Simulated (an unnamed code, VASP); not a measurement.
# AlN in VASP and in the unnamed code

The input INCAR:

```
PREC = Accurate
ENCUT = 520
EDIFF = 1E-7
ISMEAR = 0
SIGMA = 0.05
LREAL = False
LASPH = True
NELM = 100
ALGO = Normal
ISIF = 2
LWAVE = False
LCHARG = False
GGA = CA
NBANDS = 26
```

File KPOINTS:

```
Automatic mesh
0
Gamma
  8 6 4
```

File POSCAR:

```
AlN
1.0
   -1.6378403119      2.8368226349      0.0000000000
    0.0000000000      0.0000000000      4.1006264518
    4.9135209358      2.8368226349      0.0000000000
Al N
4 4
Direct
    0.5882063252      0.7500000000      0.2970147172
    1.0000000000      0.7500000000      0.6666666667
    0.0000000000      0.2500000000      0.3333333333
    0.5000000000      0.2500000000      0.8333333333
    0.5000000000      0.2500000000      0.1666666667
    1.0000000000      0.2500000000      0.6666666667
    0.0000000000      0.7500000000      0.3333333333
    0.5000000000      0.7500000000      0.8333333333
```

Input for the unnamed code:

```yaml
crystal:
  lattice:
    - [-1.6378403119, 2.8368226349, 0.0]
    - [0.0, 0.0, 4.1006264518]
    - [4.9135209358, 2.8368226349, 0.0]
  atoms:
    - { symbol: Al, position: [0.5882063252, 0.75, 0.2970147172] }
    - { symbol: Al, position: [1.0, 0.75, 0.6666666667] }
    - { symbol: Al, position: [0.0, 0.25, 0.3333333333] }
    - { symbol: Al, position: [0.5, 0.25, 0.8333333333] }
    - { symbol: "N", position: [0.5, 0.25, 0.1666666667] }
    - { symbol: "N", position: [1.0, 0.25, 0.6666666667] }
    - { symbol: "N", position: [0.0, 0.75, 0.3333333333] }
    - { symbol: "N", position: [0.5, 0.75, 0.8333333333] }
basis:
  ecutwfc: 420
kpoints:
  mp_grid: { grid: [8, 6, 4] }
hamiltonian:
  xc: lda
  pseudopotentials: { kind: paw, paw: { folder: soft_1 } }
scf:
  occupations: { method: gaussian, width: 0.05 }
output:
  forces: true
  stress: true
  eigenvalues: true
```

Alike in both runs: task single point; functional LDA; k mesh 8 × 6 × 4; occupations gaussian, width 0.05 eV; no spin polarisation.

|  | VASP | unnamed code |
| --- | --- | --- |
| version | VASP 6.6.1 | unnamed code |
| potentials or method | VASP PAW LDA potentials, release 64 (Al, N), cutoff 520 eV | scalar-relativistic, plane waves, PAW |
| valence electrons in the cell | 32 | 32 |

VASP gave:

```
gap on the k mesh at the Fermi level (eV)                     : 2.19
least direct gap on the mesh (eV)                             : 2.19
pressure (GPa)                                                : 26.3
traceless stress, the component that is largest in VASP (GPa) : 42.76
rms of the force components (eV/Å)                            : 8.130
```

Problem. Which values does the unnamed code return?

Solution. gap on the k mesh at the Fermi level (eV): 2.20; least direct gap on the mesh (eV): 2.20; pressure (GPa): 25.5; traceless stress, the component that is largest in VASP (GPa): 42.38; rms of the force components (eV/Å): 8.114.

LDA's correlation is that of Perdew and Zunger in VASP and of Perdew and Wang (1992) in the unnamed code. Atom by atom the forces differ by 0.021 eV/Å (rms over components).

Time and hardware:

- unnamed code: 12 s of wall time on 2 threads of an Arm Neoverse N1, started by `dft run input.yaml --threads 2 --pin off --max-ram 4096MiB --backend cpu --events-out ev --progress --plain --runs-dir out`.

Each time is that of a single run on a shared host, so it is rough. A time includes anything else that the run computed. The unnamed code was a development build. These times show the scale of the cost.
